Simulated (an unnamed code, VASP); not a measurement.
**C: VASP beside the unnamed code**

```
C
1.0
     1.24230    0.71724   11.15000
    -1.24230    0.71724   11.15000
     0.00000   -1.43448   11.15000
C
4
Direct
  0.05000 0.05000 0.05000
  0.95000 0.95000 0.95000
  0.28300 0.28300 0.28300
  0.71700 0.71700 0.71700
```

Change from the starting cell: equal xx and yy strain of +1 %, crystal datasets.

Alike in both runs: task electric field gradients; functional PBEsol; k mesh 15 × 15 × 15; occupations fermi-dirac, width 0.08 eV; no spin polarisation.

|  | VASP | unnamed code |
| --- | --- | --- |
| version | VASP 6.6.1 | unnamed code |
| potentials or method | VASP PAW PBE potentials, release 64 (C), cutoff 520 eV | all-electron PAW with datasets made for the crystal, scalar-relativistic |

The unnamed code gave:

* pressure (GPa): -5.0
* traceless stress, the component that is largest in VASP (GPa): 5.33
* rms of the force components (eV/Å): 0.103
* size of Vzz on the site where it differs most (V/Å²): 25.2

Question: Estimate VASP's values.

Answer: Pressure (GPa): -4.6; traceless stress, the component that is largest in VASP (GPa): 4.87; rms of the force components (eV/Å): 0.103; size of Vzz on the site where it differs most (V/Å²): 30.4.

VASP's potentials were made for PBE, not for PBEsol. Atom by atom the forces differ by 0.001 eV/Å (rms over components). The unnamed code ran all-electron here, and VASP with PAW potentials.

Cost of the runs:

- unnamed code: 67 s of wall time on 1 thread of an Arm Neoverse V2, started by `dft run input.yaml --threads 1 --pin off --max-ram 6144MiB --backend cpu --events-out ev --progress --plain --runs-dir out`.

Each run was timed once on a host shared with other jobs, which can slow it. A run may also have computed things that aren't shown. The unnamed code was a development build. These times show the scale of the cost.
